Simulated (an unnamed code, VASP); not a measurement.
## One calculation of GaSb, two programs

```
Ga Sb
1.0
     0.00000    3.02449    3.02449
     3.02449    0.00000    3.02449
     3.02449    3.02449    0.00000
Ga Sb
1 1
Direct
  0.00000 0.00000 0.00000
  0.25000 0.25000 0.25000
```

Alike in both runs: functional LDA; k mesh 12 × 12 × 12; occupations gaussian, width 0.1 eV; no spin polarisation.

The unnamed code relaxed the structure, and its values are those at the end. VASP's run is a single point on that final structure, the one shown.

|  | VASP | unnamed code |
| --- | --- | --- |
| version | VASP 6.6.1 | unnamed code |
| potentials or method | VASP PAW LDA potentials, release 64 (Ga_d, Sb), cutoff 500 eV | scalar-relativistic, plane waves, PAW |
| valence electrons in the cell | 18 | 28 |

|  | VASP | unnamed code | unnamed code less VASP |
| --- | --- | --- | --- |
| pressure (GPa) | 0.2 | 0.0 | -0.19 |

LDA's correlation is that of Perdew and Zunger in VASP and of Perdew and Wang (1992) in the unnamed code. VASP's potentials hold 18 valence electrons a cell and the unnamed code's 28, so a difference there can come from the potentials and not from the codes.

Neither program's run includes spin-orbit coupling.

Time and hardware:

- unnamed code: 12 s of wall time on 4 threads of an Intel Xeon Platinum 8559C (Emerald Rapids), started by `dft run input.yaml --threads 4 --pin off --max-ram 10240MiB --backend cpu --events-out ev --progress --plain --runs-dir out`.

Each run was timed once on a host shared with other jobs, which can slow it. The unnamed code's time covers its whole relaxation, of 5 steps. The unnamed code was a development build.
